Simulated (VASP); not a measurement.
# Fe (Fd-3m) in VASP: a series of runs

Runs on Fe. Level: r2SCAN. Tasks: single point.

Program: VASP 6.6.1. These are calculated values, not measurements. Logs are shortened: lines on timing, memory, paths and dates and some standing lists are left out, and cuts for length are marked.

## (1) The cell of the first run

The structure is cubic, space group Fd-3m (No. 227). The conventional cell has a = 4.611 Å, b = 4.611 Å, c = 4.611 Å, α = 90.00°, β = 90.00°, γ = 90.00°. Fe (site symmetry -43m) has 4 Fe at 2.00 Å within 2.6 Å.

## (2) Single point, r2SCAN (volume scaled by 0.88)

File POSCAR:

```
Fe
1.0
    0.0000000000      2.3055978287      2.3055978287
    2.3055978287      0.0000000000      2.3055978287
    2.3055978287      2.3055978287      0.0000000000
Fe
2
Direct
    0.1250000000      0.1250000000      0.1250000000
    0.8750000000      0.8750000000      0.8750000000
```

File INCAR.step1:

```
ALGO = Normal ; EDIFF = 1E-4
ENCUT = 520 ; GGA = PE
ISMEAR = -1 ; LASPH = T
LCHARG = F ; LREAL = F
LWAVE = T ; NBANDS = 15
NELM = 80 ; PREC = Accurate
SIGMA = 0.1
```

File INCAR.step2:

```
ALGO = Normal ; EDIFF = 1E-7
ENCUT = 520 ; ISIF = 2
ISMEAR = -1 ; ISTART = 1
LASPH = T ; LCHARG = F
LMIXTAU = T ; LREAL = F
LWAVE = F ; METAGGA = R2SCAN
NBANDS = 15 ; NELM = 80
PREC = Accurate ; SIGMA = 0.1
```

File KPOINTS:

```
k-points
0
Gamma
  13 13 13
```

Potentials or basis: VASP PAW PBE potentials, release 64 (Fe).

The run is started by

```bash
> cat potpaw_PBE.64/Fe/POTCAR > POTCAR
> cp INCAR.step1 INCAR
> mpirun -np 1 vasp_std > vasp.out
> cp INCAR.step2 INCAR
> mpirun -np 1 vasp_std > vasp.out
```

OUTCAR:

```text
EDIFF = 1E-7
   ENCUT = 520
   ISIF = 2
   ISMEAR = -1
   ISTART = 1
   LASPH = T
   LREAL = F
   METAGGA = R2SCAN
   NELM = 80
   PREC = Accurate

 ion  position               nearest neighbor table
   1  0.125  0.125  0.125-   2 2.00   2 2.00   2 2.00   2 2.00
   2  0.875  0.875  0.875-   1 2.00   1 2.00   1 2.00   1 2.00

  LATTYP: Found a face centered cubic cell.
 ALAT       =     4.6111956574

  Lattice vectors:

 A1 = (   0.0000000000,   2.3055978287,   2.3055978287)
 A2 = (   2.3055978287,   0.0000000000,   2.3055978287)
 A3 = (   2.3055978287,   2.3055978287,   0.0000000000)

Analysis of symmetry for initial positions (statically):
=====================================================================
 Subroutine PRICEL returns:
 Original cell was already a primitive cell.

 Routine SETGRP: Setting up the symmetry group for a
 face centered cubic supercell.

 Subroutine GETGRP returns: Found 48 space group operations
 (whereof 12 operations were pure point group operations)
 out of a pool of 48 trial point group operations.

The static configuration has the point symmetry D_3d.
 The point group associated with its full space group is O_h .

Analysis of symmetry for dynamics (positions and initial velocities):
=====================================================================
 Subroutine PRICEL returns:
 Original cell was already a primitive cell.

 Routine SETGRP: Setting up the symmetry group for a
 face centered cubic supercell.

 Subroutine GETGRP returns: Found 48 space group operations
 (whereof 12 operations were pure point group operations)
 out of a pool of 48 trial point group operations.

The dynamic configuration has the point symmetry D_3d.
 The point group associated with its full space group is O_h .

 Subroutine INISYM returns: Found 48 space group operations
 (whereof 12 operations are pure point group operations),
 and found     1 'primitive' translations

----------------------------------------------------------------------------------------

                                     Primitive cell

  volume of cell :      24.5121

  direct lattice vectors                    reciprocal lattice vectors
     0.000000000  2.305597829  2.305597829    -0.216863494  0.216863494  0.216863494
     2.305597829  0.000000000  2.305597829     0.216863494 -0.216863494  0.216863494
     2.305597829  2.305597829  0.000000000     0.216863494  0.216863494 -0.216863494

  length of vectors
     3.260607719  3.260607719  3.260607719     0.375618589  0.375618589  0.375618589

  position of ions in fractional coordinates (direct lattice)
     0.125000000  0.125000000  0.125000000
     0.875000000  0.875000000  0.875000000

  ion indices of the primitive-cell ions
   primitive index   ion index
                 1           1
                 2           2

----------------------------------------------------------------------------------------

 KPOINTS: k-points

Automatic generation of k-mesh.
 Grid dimensions read from file:
 generate k-points for:   13   13   13

 Generating k-lattice:

  Cartesian coordinates                     Fractional coordinates (reciprocal lattice)
    -0.016681807  0.016681807  0.016681807     0.076923077  0.000000000  0.000000000
     0.016681807 -0.016681807  0.016681807     0.000000000  0.076923077  0.000000000
     0.016681807  0.016681807 -0.016681807     0.000000000  0.000000000  0.076923077

  Length of vectors
     0.028893738  0.028893738  0.028893738

  Shift w.r.t. Gamma in fractional coordinates (k-lattice)
     0.000000000  0.000000000  0.000000000

 Subroutine IBZKPT returns following result:
 ===========================================

 Found     84 irreducible k-points:

 Following reciprocal coordinates:
            Coordinates               Weight
  0.000000  0.000000  0.000000      1.000000
  0.076923  0.000000  0.000000      8.000000
  0.153846  0.000000  0.000000      8.000000
  0.230769  0.000000  0.000000      8.000000
  0.307692  0.000000  0.000000      8.000000
  0.384615  0.000000  0.000000      8.000000
[... 16 lines left out ...]
  0.384615  0.153846  0.000000     24.000000
  0.461538  0.153846  0.000000     24.000000
 [... further k-points ...]
   k-points           NKPTS =     84   k-points in BZ     NKDIM =     84   number of bands    NBANDS=     15
   number of dos      NEDOS =    301   number of ions     NIONS =      2
   total plane-waves  NPLWV =  13824
   dimension x,y,z NGX =    24 NGY =   24 NGZ =   24
   dimension x,y,z NGXF=    48 NGYF=   48 NGZF=   48
   ions per type =               2
   NGX,Y,Z   is equivalent  to a cutoff of  12.24, 12.24, 12.24 a.u.
   NGXF,Y,Z  is equivalent  to a cutoff of  24.47, 24.47, 24.47 a.u.
 SYSTEM =  unknown system
   PREC   = accura    normal or accurate (medium, high low for compatibility)
   ISTART =      1    job   : 0-new  1-cont  2-samecut
   ICHARG =      0    charge: 1-file 2-atom 10-const
   ISPIN  =      1    spin polarized calculation?
   LNONCOLLINEAR =      F non collinear calculations
   LSORBIT =      F    spin-orbit coupling
   LASPH  =      T    aspherical Exc in radial PAW
   ENCUT  =  520.0 eV  38.22 Ry    6.18 a.u.   6.06  6.06  6.06*2*pi/ulx,y,z
   NELM   =     80;   NELMIN=  2; NELMDL=  0     # of ELM steps
   EDIFF  = 0.1E-06   stopping-criterion for ELM
   LREAL  =      F    real-space projection
   EDIFFG = 0.1E-05   stopping-criterion for IOM
   NSW    =      0    number of steps for IOM
   IBRION =     -1    ionic relax: 0-MD 1-quasi-New 2-CG
   NFREE  =      0    steps in history (QN), initial steepest desc. (CG)
   ISIF   =      2    stress and relaxation
   ISYM   =      2    0-nonsym 1-usesym 2-fastsym
   POTIM  = 0.5000    time-step for ionic-motion
   TEBEG  =    0.0;   TEEND  =   0.0 temperature during run
   PSTRESS=    0.0 pullay stress
   NELECT =      16.0000    total number of electrons
   NUPDOWN=      -1.0000    fix difference up-down
   EMIN   =  10.00;   EMAX   =-10.00  energy-range for DOS
   EFERMI =   0.00;   METHOD = LEGACY
   ISMEAR =    -1;   SIGMA  =   0.10  broadening in eV -4-tet -1-fermi 0-gaus
   EFERMI_NEDOS =   21; number of points for ismear=-14 and -15
   IALGO  =     38    algorithm
   IMIX   =      4    mixing-type and parameters
     AMIX     =   0.40;   BMIX     =  1.00
     AMIX_MAG =   1.60;   BMIX_MAG =  1.00
  volume/ion in A,a.u.               =      12.26        82.71
  Fermi-wavevector in a.u.,A,eV,Ry     =   1.420108  2.683614 27.438948  2.016706
  Thomas-Fermi vector in A             =   2.541058
   LORBIT       =      0    0 simple, 1 ext, 2 COOP (PROOUT), +10 PAW based schemes
   METAGGA = R2SCAN    functional components
   LHFCALC =     F    Hartree Fock is set to
   AEXX    =    0.0000 exact exchange contribution
   IVDW    =     0    specifies the selected vdW correction
   LEPSILON=     F    determine dielectric tensor
   LRPA    =     F    only Hartree local field effects (RPA)
 non-spin polarized calculation
  energy-cutoff  :      520.00
  volume of cell :       24.51
 maximum number of plane-waves:       670
   NGX = 13   NGY = 13   NGZ = 13

 number of electron      16.0000012 magnetization

 Free energy of the ion-electron system (eV)
  ---------------------------------------------------
  ext. energy  EPLUGINS =         0.00000000
  ---------------------------------------------------
  free energy    TOTEN  =       -24.84709947 eV

  energy without entropy =      -24.78199199  energy(sigma->0) =      -24.81454573

 E-fermi :   5.0621     XC(G=0): -13.2964

 val. band max:        5.0295317836   @ k =   0.3077   0.1538   0.0769
 cond. band min:       5.0646239343   @ k =   0.3846   0.0000   0.0000
 fundamental gap:      0.0350921507
 Fermi energy:         5.0620837029

 k-point     1 :       0.0000    0.0000    0.0000
  band No.  band energies     occupation
      1      -2.7357      2.00000
      2       1.4623      2.00000
      3       1.4623      2.00000
      4       1.9215      2.00000
      5       1.9215      2.00000
      6       1.9215      2.00000
      7       4.5789      1.98418
      8       4.5789      1.98418
      9       4.5789      1.98418
     10       6.6966      0.00000
     11       6.6966      0.00000
     12      21.6087      0.00000
     13      21.6087      0.00000
     14      21.6087      0.00000
     15      22.0295      0.00000

 k-point     2 :       0.0769    0.0000    0.0000
  band No.  band energies     occupation
      1      -2.5909      2.00000
      2       1.3754      2.00000
      3       1.3754      2.00000
      4       1.9322      2.00000
      5       2.0508      2.00000
      6       2.0508      2.00000
      7       4.4891      1.99353
      8       4.5644      1.98630
      9       4.5644      1.98630
     10       6.6952      0.00000
     11       6.6952      0.00000
     12      19.1667      0.00000
     13      20.7775      0.00000
     14      20.7775      0.00000
     15      22.2078      0.00000

 k-point     3 :       0.1538    0.0000    0.0000
  band No.  band energies     occupation
      1      -2.1675      2.00000
      2       1.2619      2.00000
      3       1.2619      2.00000
      4       1.9750      2.00000
      5       2.2638      2.00000
      6       2.2638      2.00000
      7       4.2313      1.99951
      8       4.5505      1.98807
      9       4.5505      1.98807
     10       6.6853      0.00000
     11       6.6853      0.00000
     12      16.4930      0.00000
     13      19.9183      0.00000
     14      19.9183      0.00000
     15      21.3995      0.00000

 k-point     4 :       0.2308    0.0000    0.0000
  band No.  band energies     occupation
      1      -1.5021      2.00000
      2       1.2197      2.00000
      3       1.2197      2.00000
      4       2.0741      2.00000
      5       2.3894      2.00000
      6       2.3894      2.00000
      7       3.8475      1.99999
      8       4.6117      1.97812
      9       4.6117      1.97812
     10       6.6523      0.00000
     11       6.6523      0.00000
     12      13.9752      0.00000
     13      19.2007      0.00000
     14      19.2007      0.00000
     15      20.6232      0.00000
[... 307 lines left out ...]
 k-point    22 :       0.3077    0.1538    0.0000
  band No.  band energies     occupation
      1      -0.7933      2.00000
      2       0.6808      2.00000
      3       1.8387      2.00000
      4       2.0685      2.00000
      5       2.1487      2.00000
      6       2.9056      2.00000
      7       3.2583      2.00000
      8       4.8311      1.81944
      9       5.1043      0.79177
     10       6.1427      0.00004
     11       6.8891      0.00000
     12      13.2366      0.00000
     13      15.9401      0.00000
     14      17.7832      0.00000
     15      19.2232      0.00000

 k-point    23 :       0.3846    0.1538    0.0000
  band No.  band energies     occupation
      1      -0.0349      2.00000
      2       0.7185      2.00000
      3       1.9338      2.00000
      4       2.0547      2.00000
      5       2.1447      2.00000
      6       2.8345      2.00000
      7       3.2795      2.00000
      8       4.9118      1.63612
      9       5.2785      0.20610
     10       6.0997      0.00006
     11       6.8420      0.00000
     12      11.0413      0.00000
     13      15.6031      0.00000
     14      16.5963      0.00000
     15      18.9406      0.00000

 k-point    24 :       0.4615    0.1538    0.0000
  band No.  band energies     occupation
      1       0.5713      2.00000
      2       0.8390      2.00000
      3       1.8086      2.00000
      4       2.1203      2.00000
      5       2.1346      2.00000
      6       2.7691      2.00000
      7       3.5004      2.00000
      8       5.1707      0.50471
      9       5.2364      0.29789
     10       6.2471      0.00001
     11       6.7242      0.00000
     12       9.2131      0.00000
     13      15.5826      0.00000
     14      15.6397      0.00000
     15      18.8379      0.00000

 [... further k-points ...]
[... 5 lines left out ...]
  --------------------------------------------------------------------------------------
  -------------------------------------------------------------------------------------
  Total        4.1020373      4.1020373      4.1020373     -0.0000000     -0.0000000      0.0000000
  in kB      268.1201974    268.1201974    268.1201974     -0.0000000     -0.0000000      0.0000000
  external PRESSURE =     268.1201974 kB  Pullay stress =       0.0000000 kB

 VOLUME and BASIS-vectors are now :
 -----------------------------------------------------------------------------
  energy-cutoff  :      520.00
  volume of cell :       24.51
      direct lattice vectors                 reciprocal lattice vectors
     0.000000000  2.305597829  2.305597829    -0.216863494  0.216863494  0.216863494
     2.305597829  0.000000000  2.305597829     0.216863494 -0.216863494  0.216863494
     2.305597829  2.305597829  0.000000000     0.216863494  0.216863494 -0.216863494

 POSITION                                       TOTAL-FORCE (eV/Angst)
 -----------------------------------------------------------------------------------
      0.57640      0.57640      0.57640        -0.000000     -0.000000     -0.000000
      4.03480      4.03480      4.03480         0.000000      0.000000      0.000000
 -----------------------------------------------------------------------------------
    total drift:                                0.000000      0.000000      0.000000

  FREE ENERGIE OF THE ION-ELECTRON SYSTEM (eV)
  ---------------------------------------------------
  free  energy   TOTEN  =       -24.8470994673 eV

  energy  without entropy=      -24.7819919874  energy(sigma->0) =      -24.81454573
```

It took 62 s on 1 thread of Intel Xeon 6975P-C (Granite Rapids), shared host; peak memory 0.15 GiB.

Results:

| Property | Result |
| --- | --- |
| Free energy | -24.8471 eV |
| Pressure | 26.8 GPa |
| Band gap on the k mesh | zero (band 8 reaches 5.54 eV, above the bottom of band 9 at 4.55 eV) |

Caveat: the PAW data sets were made with another functional, which shifts forces and pressure a little; the run has no spin polarisation.

## (3) Single point, r2SCAN (volume scaled by 0.92)

File POSCAR:

```
Fe
1.0
    0.0000000000      2.3400148106      2.3400148106
    2.3400148106      0.0000000000      2.3400148106
    2.3400148106      2.3400148106      0.0000000000
Fe
2
Direct
    0.1250000000      0.1250000000      0.1250000000
    0.8750000000      0.8750000000      0.8750000000
```

File INCAR.step1:

```
SYSTEM = Fe
ALGO = Normal ; EDIFF = 1E-4
ENCUT = 520 ; GGA = PE
ISMEAR = -1 ; LASPH = .True.
LCHARG = .False. ; LREAL = .False.
LWAVE = .True. ; NBANDS = 15
NELM = 80 ; PREC = Accurate
SIGMA = 0.1
```

File INCAR.step2:

```
SYSTEM = Fe
ALGO = Normal ; EDIFF = 1E-6
ENCUT = 520 ; ISIF = 2
ISMEAR = -1 ; ISTART = 1
LASPH = .True. ; LCHARG = .True.
LELF = .True. ; LMIXTAU = .True.
LREAL = .False. ; LVHAR = .True.
LWAVE = .False. ; METAGGA = R2SCAN
NBANDS = 15 ; NELM = 80
PREC = Accurate ; SIGMA = 0.1
```

File KPOINTS:

```
k-points
0
Gamma
  13 13 13
  0 0 0
```

Potentials or basis: VASP PAW PBE potentials, release 64 (Fe).

The run is started by

```bash
> cat potpaw_PBE.64/Fe/POTCAR > POTCAR
> cp INCAR.step1 INCAR
> mpirun -np 1 vasp_std > vasp.out
> cp INCAR.step2 INCAR
> mpirun -np 1 vasp_std > vasp.out
```

Wall time 1.7 min (1 thread of Intel Xeon 6975P-C (Granite Rapids), shared host); peak memory 0.17 GiB.

Results (log left out):

- Free energy: -24.9929 eV
- Pressure: 15.5 GPa
- Band gap on the k mesh: zero (band 8 reaches 5.08 eV, above the bottom of band 9 at 4.14 eV)

Levels at points of the mesh, in eV from the Fermi level:
```csv
k point,band 5,band 6,band 7,band 8,band 9,band 10,band 11,band 12
"(0.00, 0.00, 0.00)",-2.99,-2.99,-0.45,-0.45,-0.45,1.53,1.53,16.09
```

Caveat: the PAW data sets were made with another functional, which shifts forces and pressure a little; the run has no spin polarisation.

[end of part 1 of 2]
